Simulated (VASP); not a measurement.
Input of a VASP 6.6.1 run:

Contents of INCAR:

```
SYSTEM = B4Cl
PREC = Accurate ; ENCUT = 520
EDIFF = 1E-6 ; ISMEAR = 0
SIGMA = 0.1 ; LREAL = .FALSE.
LASPH = .TRUE. ; NELM = 80
ALGO = Normal ; ISIF = 2
LWAVE = .FALSE. ; LCHARG = .TRUE.
GGA = PE ; LELF = .TRUE.
LVHAR = .TRUE. ; NBANDS = 18
```

The input KPOINTS:

```
Automatic mesh
0
G
  4 4 4
  0 0 0
```

File POSCAR:

```
B4Cl
1.0
    2.9844529226      0.0000000000      0.0000000000
    0.0000000000      2.9844529226      0.0000000000
    0.0000000000      0.0000000000      5.6468096104
B Cl
4 1
Direct
    0.5000000000      0.0000000000      0.6649829490
    0.0000000000      0.5000000000      0.3350170510
    0.0000000000      0.0000000000      0.5000000000
    0.5000000000      0.5000000000      0.5000000000
    0.0000000000      0.0000000000      0.0000000000
```

Potentials or basis: VASP PAW PBE potentials, release 64 (B, Cl).

Command:

```bash
$ cat potpaw_PBE.64/B/POTCAR potpaw_PBE.64/Cl/POTCAR > POTCAR
$ mpirun -np 1 vasp_std > vasp.out
```

Question: Estimate the pressure.

Answer: 0.0 GPa.

Question: Estimate the band gap on the k mesh.

Answer: Zero (an odd number of electrons rules out a gap without spin polarisation).

Question: Estimate the largest force.

Answer: 0.009 eV/Å.

Stress tensor (GPa, compression positive):
```
 0.01  0.00  0.00
 0.00  0.01  0.00
 0.00  0.00 -0.08
```

Caveat: the k points lie up to 0.53 Å⁻¹ apart, too coarse for converged energies and pressures of a metal; an odd number of electrons without spin polarisation forces a metal; a magnetic or distorted state may lie lower.

The PBE single point behind this (5 atoms in its input) took 15 s of wall time on one MPI rank of Intel Xeon 8481C. The host was shared, so the time is rough.
